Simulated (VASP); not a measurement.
# SnH2 (Fm-3m) in VASP: single point with r2SCAN

Aim: the single point of SnH2 with r2SCAN.

Program: VASP 6.6.1. These are calculated values, not measurements. Logs are shortened: lines on timing, memory, paths and dates and some standing lists are left out, and cuts for length are marked.

### Step 1. The cell of the first run

It takes space group Fm-3m (No. 225, cubic). Conventional cell: a = 5.309 Å, b = 5.309 Å, c = 5.309 Å, α = 90.00°, β = 90.00°, γ = 90.00°. Sn (site symmetry m-3m) has 8 H at 2.30 Å within 3.0 Å. Within 3.0 Å of H (site symmetry -43m) lie 4 Sn at 2.30 Å and 6 H at 2.65 Å.

### Step 2. Single point, r2SCAN

POSCAR reads:

```
SnH2
1.0
    0.0000000000      2.6545080112      2.6545080112
    2.6545080112      0.0000000000      2.6545080112
    2.6545080112      2.6545080112      0.0000000000
Sn H
1 2
Direct
    0.0000000000      0.0000000000      0.0000000000
    0.2500000000      0.2500000000      0.2500000000
    0.7500000000      0.7500000000      0.7500000000
```

INCAR.step1 reads:

```
PREC = Accurate
ENCUT = 550
ISMEAR = -1
SIGMA = 0.02
LREAL = False
LASPH = True
NELM = 120
NBANDS = 15
GGA = PE
ALGO = Normal
EDIFF = 1E-5
LWAVE = True
LCHARG = False
GGA_COMPAT = False
```

INCAR.step2 reads:

```
PREC = Accurate
ENCUT = 550
EDIFF = 1E-6
ISMEAR = -1
SIGMA = 0.02
LREAL = False
LASPH = True
NELM = 120
ALGO = Normal
ISIF = 2
LWAVE = False
LCHARG = False
METAGGA = R2SCAN
LMIXTAU = True
NBANDS = 15
ISTART = 1
GGA_COMPAT = False
```

KPOINTS reads:

```
Automatic mesh
0
Gamma
  8 8 8
```

Potentials or basis: VASP PAW PBE potentials, release 64 (Sn_d, H).

On the command line:

```console
$ cat potpaw_PBE.64/Sn_d/POTCAR potpaw_PBE.64/H/POTCAR > POTCAR
$ cp INCAR.step1 INCAR
$ mpirun -np 1 vasp_std > vasp.out
$ cp INCAR.step2 INCAR
$ mpirun -np 1 vasp_std > vasp.out
```

OUTCAR:

```text
PREC = Accurate
   ENCUT = 550
   EDIFF = 1E-6
   ISMEAR = -1
   LREAL = False
   LASPH = True
   NELM = 120
   ISIF = 2
   METAGGA = R2SCAN
   ISTART = 1

 ion  position               nearest neighbor table
   1  0.000  0.000  0.000-   3 2.30   3 2.30   3 2.30   2 2.30   3 2.30   2 2.30   2 2.30   2 2.30

   2  0.250  0.250  0.250-   1 2.30   1 2.30   1 2.30   1 2.30
   3  0.750  0.750  0.750-   1 2.30   1 2.30   1 2.30   1 2.30

  LATTYP: Found a face centered cubic cell.
 ALAT       =     5.3090160224

  Lattice vectors:

 A1 = (   0.0000000000,   2.6545080112,   2.6545080112)
 A2 = (   2.6545080112,   0.0000000000,   2.6545080112)
 A3 = (   2.6545080112,   2.6545080112,   0.0000000000)

Analysis of symmetry for initial positions (statically):
=====================================================================
 Subroutine PRICEL returns:
 Original cell was already a primitive cell.

 Routine SETGRP: Setting up the symmetry group for a
 face centered cubic supercell.

 Subroutine GETGRP returns: Found 48 space group operations
 (whereof 48 operations were pure point group operations)
 out of a pool of 48 trial point group operations.

The static configuration has the point symmetry O_h .

Analysis of symmetry for dynamics (positions and initial velocities):
=====================================================================
 Subroutine PRICEL returns:
 Original cell was already a primitive cell.

 Routine SETGRP: Setting up the symmetry group for a
 face centered cubic supercell.

 Subroutine GETGRP returns: Found 48 space group operations
 (whereof 48 operations were pure point group operations)
 out of a pool of 48 trial point group operations.

The dynamic configuration has the point symmetry O_h .

 Subroutine INISYM returns: Found 48 space group operations
 (whereof 48 operations are pure point group operations),
 and found     1 'primitive' translations

----------------------------------------------------------------------------------------

                                     Primitive cell

  volume of cell :      37.4095

  direct lattice vectors                    reciprocal lattice vectors
     0.000000000  2.654508011  2.654508011    -0.188358821  0.188358821  0.188358821
     2.654508011  0.000000000  2.654508011     0.188358821 -0.188358821  0.188358821
     2.654508011  2.654508011  0.000000000     0.188358821  0.188358821 -0.188358821

  length of vectors
     3.754041231  3.754041231  3.754041231     0.326247048  0.326247048  0.326247048
[... 95 lines left out ...]
   NUPDOWN=      -1.0000    fix difference up-down
   EMIN   =  10.00;   EMAX   =-10.00  energy-range for DOS
   EFERMI =   0.00;   METHOD = LEGACY
   ISMEAR =    -1;   SIGMA  =   0.02  broadening in eV -4-tet -1-fermi 0-gaus
   EFERMI_NEDOS =   21; number of points for ismear=-14 and -15
   IALGO  =     38    algorithm
   IMIX   =      4    mixing-type and parameters
     AMIX     =   0.40;   BMIX     =  1.00
     AMIX_MAG =   1.60;   BMIX_MAG =  1.00
  volume/ion in A,a.u.               =      12.47        84.15
  Fermi-wavevector in a.u.,A,eV,Ry     =   1.233448  2.330878 20.699816  1.521394
  Thomas-Fermi vector in A             =   2.368178
   LORBIT       =      0    0 simple, 1 ext, 2 COOP (PROOUT), +10 PAW based schemes
   METAGGA = R2SCAN    functional components
   LHFCALC =     F    Hartree Fock is set to
   AEXX    =    0.0000 exact exchange contribution
   IVDW    =     0    specifies the selected vdW correction
   LEPSILON=     F    determine dielectric tensor
   LRPA    =     F    only Hartree local field effects (RPA)
 non-spin polarized calculation
  energy-cutoff  :      550.00
  volume of cell :       37.41
 maximum number of plane-waves:      1108
 NGX is ok and might be reduce to    30

 number of electron      16.0000003 magnetization

 Free energy of the ion-electron system (eV)
  ---------------------------------------------------
  ext. energy  EPLUGINS =         0.00000000
  ---------------------------------------------------
  free energy    TOTEN  =       -29.88841626 eV

  energy without entropy =      -29.88730750  energy(sigma->0) =      -29.88786188

 E-fermi :   6.2596     XC(G=0): -10.4244

 val. band max:        5.8831098141   @ k =  -0.3750   0.3750   0.1250
 cond. band min:       6.2893287304   @ k =  -0.2500   0.3750   0.1250
 fundamental gap:      0.4062189162
 Fermi energy:         6.2595868718

 k-point     1 :       0.0000    0.0000    0.0000
  band No.  band energies     occupation
      1     -16.5316      2.00000
      2     -16.5316      2.00000
      3     -16.5316      2.00000
      4     -16.4961      2.00000
      5     -16.4961      2.00000
      6      -6.0968      2.00000
      7       4.8626      2.00000
      8      10.8611      0.00000
      9      10.8611      0.00000
     10      10.8611      0.00000
     11      11.6748      0.00000
     12      14.4455      0.00000
     13      14.4455      0.00000
     14      14.4455      0.00000
[... 401 lines left out ...]
      2     -16.5286      2.00000
      3     -16.5000      2.00000
      4     -16.4876      2.00000
      5     -16.4685      2.00000
      6      -1.9952      2.00000
      7      -0.4626      2.00000
      8       3.4669      2.00000
      9       7.0320      0.00000
     10      10.4296      0.00000
     11      10.8573      0.00000
     12      16.3294      0.00000
     13      16.7338      0.00000
     14      19.1478      0.00000
     15      19.1796      0.00000

 [... further k-points ...]

------------------------ aborting loop because EDIFF is reached ----------------------------------------

  FORCE on cell =-STRESS in cart. coord.  units (eV):
  Direction    XX          YY          ZZ          XY          YZ          ZX
  --------------------------------------------------------------------------------------
  -------------------------------------------------------------------------------------
  Total       -0.0091615     -0.0091615     -0.0091615     -0.0000000      0.0000000      0.0000000
  in kB       -0.3923702     -0.3923702     -0.3923702     -0.0000000      0.0000000      0.0000000
  external PRESSURE =      -0.3923702 kB  Pullay stress =       0.0000000 kB

 VOLUME and BASIS-vectors are now :
 -----------------------------------------------------------------------------
  energy-cutoff  :      550.00
  volume of cell :       37.41
      direct lattice vectors                 reciprocal lattice vectors
     0.000000000  2.654508011  2.654508011    -0.188358821  0.188358821  0.188358821
     2.654508011  0.000000000  2.654508011     0.188358821 -0.188358821  0.188358821
     2.654508011  2.654508011  0.000000000     0.188358821  0.188358821 -0.188358821

 POSITION                                       TOTAL-FORCE (eV/Angst)
 -----------------------------------------------------------------------------------
      0.00000      0.00000      0.00000        -0.000000     -0.000000     -0.000000
      1.32725      1.32725      1.32725         0.000000      0.000000      0.000000
      3.98176      3.98176      3.98176        -0.000000     -0.000000     -0.000000
 -----------------------------------------------------------------------------------
    total drift:                                0.000000     -0.000000     -0.000000

  FREE ENERGIE OF THE ION-ELECTRON SYSTEM (eV)
  ---------------------------------------------------
  free  energy   TOTEN  =       -29.8884162629 eV

  energy  without entropy=      -29.8873075033  energy(sigma->0) =      -29.88786188
```

OSZICAR.step1:

```text
N       E                     dE             d eps       ncg     rms          rms(c)
DAV:   1     0.923264000903E+02    0.92326E+02   -0.80568E+03   877   0.147E+03
DAV:   2    -0.181165655531E+01   -0.94138E+02   -0.89473E+02   940   0.353E+02
DAV:   3    -0.928121527848E+01   -0.74696E+01   -0.74380E+01  1101   0.781E+01
DAV:   4    -0.944809710510E+01   -0.16688E+00   -0.16682E+00  1046   0.124E+01
DAV:   5    -0.945386110009E+01   -0.57640E-02   -0.57639E-02  1283   0.221E+00    0.349E+00
DAV:   6    -0.912549502697E+01    0.32837E+00   -0.15277E-01  1189   0.457E+00    0.164E+00
DAV:   7    -0.905075304680E+01    0.74742E-01   -0.13370E-01  1132   0.269E+00    0.299E-01
DAV:   8    -0.905276745529E+01   -0.20144E-02   -0.19634E-02  1080   0.164E+00    0.112E-01
DAV:   9    -0.905306859150E+01   -0.30114E-03   -0.45293E-04  1163   0.249E-01    0.573E-02
DAV:  10    -0.905313162301E+01   -0.63032E-04   -0.12955E-04  1010   0.129E-01    0.209E-02
DAV:  11    -0.905313800719E+01   -0.63842E-05   -0.20328E-05  1055   0.583E-02
   1 F= -.90531380E+01 E0= -.90525809E+01  d E =-.111422E-02
```

Run time: 76 s. Hardware: 1 thread of Intel Xeon 8481C, shared host; peak memory 0.18 GiB.

Results:

```yaml
Free_energy: -29.8884 eV
Pressure: 0.0 GPa
Band_gap_on_the_k_mesh: zero (bands 8 and 9 overlap by 5.68 eV)
```

Caveat: the structure was generated, so it needn't be the stable form of SnH2; the PAW data sets were made with another functional, which shifts forces and pressure a little; spin-orbit coupling is left out, which moves the levels of the heavy elements.

The gap in the log of VASP goes by the Fermi energy; the results here count the filled bands.